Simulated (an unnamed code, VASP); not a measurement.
**Two plane-wave programs on Zn4HO**

```
Zn H O
1.0
     4.35047    0.00000    0.00000
     0.00000    4.35047    0.00000
     0.00000    0.00000    4.35047
Zn H O
4 1 1
Direct
  0.26293 0.26293 0.26293
  0.73707 0.73707 0.26293
  0.73707 0.26293 0.73707
  0.26293 0.73707 0.73707
  0.50000 0.50000 0.50000
  0.00000 0.00000 0.00000
```

Alike in both runs: task single point; functional PBE; k mesh 4 × 4 × 4; occupations gaussian, width 0.1 eV; collinear spin.

```csv
,VASP,unnamed code
version,VASP 6.6.1,unnamed code
potentials or method,"VASP PAW PBE potentials, release 64 (Zn, H, O)","scalar-relativistic, plane waves, PAW"
plane-wave cutoff (eV),520,420
valence electrons in the cell,55,55
```

```csv
,VASP,unnamed code,unnamed code less VASP
gap on the k mesh at the Fermi level (eV),none,none,-
pressure (GPa),0.2,-0.2,-0.42
rms of the force components (eV/Å),0.023,0.002,-0.0214
net moment per atom (μB),0.00,0.00,0.000
```

Atom by atom the forces differ by 0.021 eV/Å (rms over components). A gap of «none» marks a metal or a gap that the smearing closes. The functional is the same, so the differences come from potentials, cutoffs and numerics. The unnamed code's warnings: seeded moment not kept.

The k mesh is coarse, so the values compare programs but aren't converged.

Time and hardware:

- unnamed code: 9.9 s of wall time on 1 thread of an Arm Neoverse V2, started by `dft run input.yaml --threads 1 --pin off --max-ram 2048MiB --backend cpu --events-out ev --progress --plain --runs-dir out`.

Each run was timed once on a host shared with other jobs, which can slow it. A run may also have computed things that aren't shown. The unnamed code was a development build.
